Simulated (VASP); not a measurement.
# ScAl2P3 (R-3m) in VASP: a series of runs, part 2 of 2

VASP 6.6.1. Earlier steps stand in the parts before.

### 4 Relaxation of cell and atoms, PBE

This run uses another cell than the first one, of 18.01 Å³/atom.

INCAR

```
SYSTEM = ScAl2P3
PREC     = Accurate       ! precision mode
ENCUT    = 600            ! plane-wave cutoff, eV
EDIFF    = 1E-7           ! SCF threshold, eV
ISMEAR   = 0              ! smearing method
SIGMA    = 0.1            ! smearing width, eV
LREAL    = .FALSE.        ! projectors in reciprocal space
LASPH    = .TRUE.         ! aspherical terms in the spheres
NELM     = 60             ! most SCF steps
ALGO     = Normal         ! electronic algorithm
ISIF     = 3              ! what is computed and relaxed
LWAVE    = .FALSE.        ! write WAVECAR
LCHARG   = .FALSE.        ! write CHGCAR
GGA      = PE             ! functional
IBRION   = 2              ! ionic algorithm
NSW      = 90             ! ionic steps
EDIFFG   = -0.04          ! ionic threshold
```

KPOINTS

```
Automatic mesh
0
G
  6 6 6
  0 0 0
```

POSCAR

```
ScAl2P3
1.0
    2.6432176700      1.5260624300      4.4646509700
   -2.6432176700      1.5260624300      4.4646509700
    0.0000000000     -3.0521248700      4.4646509700
Sc Al P
1 2 3
Direct
    0.5000000000      0.5000000000      0.5000000000
    0.1226730000      0.1226730000      0.1226730000
    0.8773270000      0.8773270000      0.8773270000
    0.5000000000      0.0000000000      0.5000000000
    0.0000000000      0.5000000000      0.5000000000
    0.5000000000      0.5000000000      0.0000000000
```

Potentials or basis: VASP PAW PBE potentials, release 64 (Sc_sv, Al, P).

Launch:

```bash
cat potpaw_PBE.64/Sc_sv/POTCAR potpaw_PBE.64/Al/POTCAR potpaw_PBE.64/P/POTCAR > POTCAR
mpirun -np 1 vasp_std > vasp.out
```

OUTCAR:

```text
SYSTEM = ScAl2P3
   PREC = Accurate
   ENCUT = 600
   EDIFF = 1E-7
   ISMEAR = 0
   LREAL = .FALSE.
   LASPH = .TRUE.
   NELM = 60
   ISIF = 3
   GGA = PE
   IBRION = 2
   NSW = 90
   EDIFFG = -0.04

 ion  position               nearest neighbor table
   1  0.500  0.500  0.500-   4 2.70   5 2.70   4 2.70   5 2.70   6 2.70   6 2.70   3 3.11   2 3.11
                             3 3.11   2 3.11   3 3.11   2 3.11
   2  0.123  0.123  0.123-   1 3.11   1 3.11   1 3.11   5 3.11   4 3.11   6 3.11   6 3.11   4 3.11
                             5 3.11   3 3.27   3 3.27   3 3.27   3 3.29
   3  0.877  0.877  0.877-   1 3.11   1 3.11   1 3.11   5 3.11   4 3.11   6 3.11   6 3.11   4 3.11
                             5 3.11   2 3.27   2 3.27   2 3.27   2 3.29
   4  0.500  0.000  0.500-   5 2.64   5 2.64   6 2.64   6 2.64   1 2.70   1 2.70   3 3.11   2 3.11
                             2 3.11   3 3.11
   5  0.000  0.500  0.500-   4 2.64   4 2.64   6 2.64   6 2.64   1 2.70   1 2.70   2 3.11   3 3.11
                             2 3.11   3 3.11
   6  0.500  0.500  0.000-   4 2.64   5 2.64   4 2.64   5 2.64   1 2.70   1 2.70   3 3.11   2 3.11
                             3 3.11   2 3.11

  LATTYP: Found a trigonal (rhomboedric) cell.
 ALAT       =     5.4081951218
 COS(alpha) =     0.5222605017

  Lattice vectors:

 A1 = (   2.6432176700,   1.5260624300,   4.4646509700)
 A2 = (  -2.6432176700,   1.5260624300,   4.4646509700)
 A3 = (   0.0000000000,  -3.0521248700,   4.4646509700)

[... 302 lines left out ...]
[... ionic steps 4 to 10 ...]

--------------------------------------- Ionic step       11  -------------------------------------------

 number of electron      32.0000000 magnetization

------------------------ aborting loop because EDIFF is reached ----------------------------------------
[... 75 lines left out ...]
--------------------------------------- Ionic step       13  -------------------------------------------

 number of electron      32.0000000 magnetization

 Free energy of the ion-electron system (eV)
  ---------------------------------------------------
  ext. energy  EPLUGINS =         0.00000000
  ---------------------------------------------------
  free energy    TOTEN  =       -30.42191115 eV

  energy without entropy =      -30.41116188  energy(sigma->0) =      -30.41653652

 E-fermi :   7.6372     XC(G=0): -10.6100

 val. band max:        7.5951115231   @ k =   0.5000   0.5000   0.1667
 cond. band min:       7.7013165236   @ k =  -0.3333   0.5000   0.3333
 fundamental gap:      0.1062050005
 Fermi energy:         7.6371692984

 k-point     1 :       0.0000    0.0000    0.0000
  band No.  band energies     occupation
      1     -41.3010      2.00000
      2     -20.1193      2.00000
      3     -20.0302      2.00000
      4     -20.0302      2.00000
      5      -6.1883      2.00000
      6      -1.4821      2.00000
[... 541 lines left out ...]
     19       9.1862      0.00000
     20       9.4241      0.00000

 [... further k-points ...]

------------------------ aborting loop because EDIFF is reached ----------------------------------------

  FORCE on cell =-STRESS in cart. coord.  units (eV):
  Direction    XX          YY          ZZ          XY          YZ          ZX
  --------------------------------------------------------------------------------------
  -------------------------------------------------------------------------------------
  Total        0.1245093      0.1245093      0.0375099      0.0000000     -0.0000000      0.0000000
  in kB        1.9584029      1.9584029      0.5899920      0.0000000     -0.0000000      0.0000000
  external PRESSURE =       1.5022659 kB  Pullay stress =       0.0000000 kB
[... 21 lines left out ...]
  FREE ENERGIE OF THE ION-ELECTRON SYSTEM (eV)
  ---------------------------------------------------
  free  energy   TOTEN  =       -30.4219111527 eV

  energy  without entropy=      -30.4111618827  energy(sigma->0) =      -30.41653652

 reached required accuracy - stopping structural energy minimisation
```

It took 13 min on 1 thread of Intel Xeon 6975P-C (Granite Rapids), shared host; peak memory 0.38 GiB.

What came out:

| Item | Value |
| --- | --- |
| Free energy | -30.4219 eV |
| Relaxed volume | 16.98 Å³/atom |
| Relaxed cell | a = 5.093 Å, b = 5.093 Å, c = 5.093 Å, α = 64.11°, β = 64.11°, γ = 64.11° |
| Space group after relaxing (to 0.1 Å) | R-3m (No. 166) |
| Energy gained by relaxing | 43.4 meV/atom |
| Ionic steps | 13 |
| Pressure after relaxing | 0.2 GPa |
| Largest force after relaxing | 0.037 eV/Å |
| Band gap on the k mesh | zero (bands 16 and 17 overlap by 2.47 eV) |

Forces in eV/Å, atoms in the order of the input:
```
Sc   0.000  0.000  0.000
Al   0.000  0.000  0.037
Al   0.000  0.000 -0.037
P    0.000  0.000  0.000
P    0.000  0.000  0.000
P    0.000  0.000  0.000
```

Stress tensor (GPa, compression positive):
```
0.20 0.00 0.00
0.00 0.20 0.00
0.00 0.00 0.06
```

Step by step:
```csv
step,energy change (eV),largest force (eV/Å),pressure (GPa),volume (Å³)
1,0.0000,0.0647,-4.56,108.05
2,-0.1202,0.0869,0.45,100.24
3,-0.1204,0.0861,0.24,100.51
4,-0.1325,0.0911,0.27,100.52
5,-0.1821,0.0882,0.39,100.51
6,-0.2507,0.0668,1.38,100.24
7,-0.2578,0.0689,0.28,101.89
8,-0.2579,0.0691,0.20,102.02
9,-0.2590,0.0636,0.09,102.10
10,-0.2599,0.0506,-0.20,102.32
11,-0.2599,0.0535,-0.14,102.27
12,-0.2604,0.0452,0.01,102.06
13,-0.2605,0.0374,0.15,101.86
```

Final structure:
```yaml
crystal:
  lattice:
    - [2.70313, 1.56065, 4.02426]
    - [-2.70313, 1.56065, 4.02426]
    - [0.00000, -3.12130, 4.02426]
  atoms:
    - { symbol: Sc, position: [0.50000, 0.50000, 0.50000] }
    - { symbol: Al, position: [0.12800, 0.12800, 0.12800] }
    - { symbol: Al, position: [0.87200, 0.87200, 0.87200] }
    - { symbol: P, position: [0.50000, 0.00000, 0.50000] }
    - { symbol: P, position: [0.00000, 0.50000, 0.50000] }
    - { symbol: P, position: [0.50000, 0.50000, 0.00000] }
```

### 5 Single point, PBE

INCAR

```
SYSTEM = ScAl2P3
ALGO = Normal ; EDIFF = 1E-7
ENCUT = 520 ; GGA = PE
ISIF = 2 ; ISMEAR = 0
LASPH = .True. ; LCHARG = .False.
LREAL = .False. ; LWAVE = .False.
NBANDS = 25 ; NELM = 60
PREC = Accurate ; SIGMA = 0.1
```

KPOINTS

```
k-points
0
Gamma
  12 12 12
  0 0 0
```

POSCAR

```
ScAl2P3
1.0
    2.7270530655      1.5744648215      3.9670121748
   -2.7270530655      1.5744648215      3.9670121748
    0.0000000000     -3.1489296429      3.9670121748
Sc Al P
1 2 3
Direct
    0.5000000000      0.5000000000      0.5000000000
    0.1263054812      0.1263054812      0.1263054812
    0.8736945188      0.8736945188      0.8736945188
    0.5000000000      0.0000000000      0.5000000000
    0.0000000000      0.5000000000      0.5000000000
    0.5000000000      0.5000000000      0.0000000000
```

Launch:

```bash
cat potpaw_PBE.64/Sc_sv/POTCAR potpaw_PBE.64/Al/POTCAR potpaw_PBE.64/P/POTCAR > POTCAR
mpirun -np 1 vasp_std > vasp.out
```

Run time: 6.4 min. Hardware: 1 thread of Intel Xeon 6975P-C (Granite Rapids), shared host; peak memory 0.58 GiB.

The run converged. Its results:

```
Free energy            : -30.4323 eV
Pressure               : 0.1 GPa
Band gap on the k mesh : zero (bands 16 and 17 overlap by 3.07 eV)
```

Stress tensor (GPa, compression positive):
```
0.01 0.00 0.00
0.00 0.01 0.00
0.00 0.00 0.20
```

Levels at points of the mesh, in eV from the Fermi level:
```tsv
k point	band 12	band 13	band 14	band 15	band 16	band 17	band 18	band 19	band 20	band 21
(0.00, 0.00, 0.00)	-3.81	-2.13	-2.13	-1.57	-1.57	-1.05	-0.44	2.74	2.85	2.85
(0.50, 0.00, 0.00)	-3.52	-2.75	-2.69	-2.36	-1.78	0.68	1.13	2.26	2.35	2.78
(0.50, 0.50, 0.00)	-2.83	-2.26	-2.04	-1.44	0.51	0.98	1.24	1.60	2.03	2.24
(0.50, 0.50, 0.50)	-4.06	-3.01	-3.01	1.21	1.47	2.12	2.12	2.63	2.63	3.15
```

### 6 Overview

| task | cell | k mesh | cutoff (eV) | gap on the mesh (eV) | pressure (GPa) | largest force (eV/Å) |
| --- | --- | --- | --- | --- | --- | --- |
| single point | a = 5.093 Å, angles 64.3°, 6 atoms, atomic positions A | 6 × 6 × 6 | 520 | none | 0.1 | 0.04 |
| single point | a = 5.408 Å, angles 58.5°, 6 atoms, atomic positions B | 6 × 6 × 6 | 520 | none | -4.6 | 0.06 |
| relaxation of cell and atoms | relaxed from a = 5.408 Å, angles 58.5°, 6 atoms, atomic positions B | 6 × 6 × 6 | 600 | none | 0.2 | 0.04 |
| single point | a = 5.065 Å, angles 65.2°, 6 atoms, atomic positions C | 12 × 12 × 12 | 520 | none | 0.1 | - |

Alike in all rows: level PBE; potentials or basis VASP PAW PBE potentials, release 64 (Sc_sv, Al, P); no spin polarisation; smearing gaussian 0.1 eV.

Caveats: the cell stands under tension (at least some runs).

Absolute energies hang on the potentials; compare differences alone.

The gap in the log of VASP goes by the Fermi energy; the results here count the filled bands.